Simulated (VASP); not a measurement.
**Hf7SnO15 (a cell with a defect): single point with PBE**

Hf7SnO15 (a cell with a defect):

```
Hf Sn O
1.0
     0.00000    5.06970    5.10173
     5.29432    0.00000    5.10173
     5.29432    5.06970    0.00000
Hf Sn O
7 1 15
Cartesian
  0.0651 1.2820 1.2680
  7.8229 6.3950 3.7403
  7.7660 6.3969 9.0511
  2.5790 3.7227 1.3056
  2.7258 3.6181 6.5565
  5.1818 3.5855 4.0228
  10.5468 8.7647 9.0324
  5.3143 6.3079 6.3841
  1.7344 0.2861 1.8808
  6.8642 5.0815 7.4479
  6.5715 5.0683 4.6303
  6.0477 5.4318 9.6566
  3.7797 2.8043 2.6485
  9.1551 7.2878 7.5951
  4.0040 2.3680 5.0981
  3.8053 7.7104 4.9552
  6.5517 2.6048 5.2770
  6.7431 7.8033 5.1895
  1.0964 2.4687 2.7380
  6.5893 7.8624 7.8126
  4.0236 4.9571 0.9800
  9.1554 4.9004 2.9661
  3.7021 4.9214 4.7155
```

* Program: VASP 6.6.1
* Task: single point
* Functional: PBE
* Potentials or basis: VASP PAW PBE potentials, release 64 (Hf_pv, Sn_d, O)
* Cutoff: 520 eV
* k mesh: 1 × 1 × 1
* Occupations: fermi-dirac, width 0.01 eV
* Spin: no spin polarisation
* Dipole correction: no
* Further INCAR settings: ALGO = Normal; EDIFF = 1e-06; NBANDS = 104

```yaml
Pressure: 5.8 GPa
Largest_force: 0.707 eV/Å
```

Forces on the atoms (eV/Å):
```
Hf   0.048 -0.007 -0.169
Hf  -0.157  0.002 -0.230
Hf  -0.169 -0.011 -0.003
Hf   0.063 -0.029 -0.054
Hf  -0.094 -0.086  0.059
Hf  -0.070 -0.136  0.046
Hf  -0.086  0.053  0.070
Sn   0.004  0.058 -0.066
O    0.255  0.192  0.116
O    0.559  0.332  0.279
O   -0.017 -0.012 -0.075
O   -0.132  0.050  0.306
O   -0.076 -0.129  0.002
O   -0.079 -0.025 -0.116
O   -0.014 -0.023 -0.039
O   -0.098 -0.095 -0.103
O   -0.075  0.093 -0.003
O    0.027  0.025 -0.031
O   -0.113  0.117 -0.007
O   -0.010  0.089  0.030
O    0.224 -0.218  0.036
O    0.092 -0.150  0.089
O   -0.084 -0.092 -0.139
```

Stress tensor (GPa, compression positive):
```
 1.47 -0.70  0.02
-0.70  5.81 -2.54
 0.02 -2.54 10.01
```

Levels at points of the mesh, in eV from the Fermi level:
```tsv
k point	band 84	band 85	band 86	band 87	band 88	band 89	band 90	band 91
(0.00, 0.00, 0.00)	-1.50	-1.23	-1.01	-0.29	2.72	3.05	3.59	3.75
```

It took 63 s on 1 thread of Intel Xeon 8481C, with other jobs on the host, peak memory 0.41 GiB.

Caveat: the k points lie up to 1.06 Å⁻¹ apart, too coarse for converged energies, forces and pressures; spin-orbit coupling is left out, which moves the levels of the heavy elements.
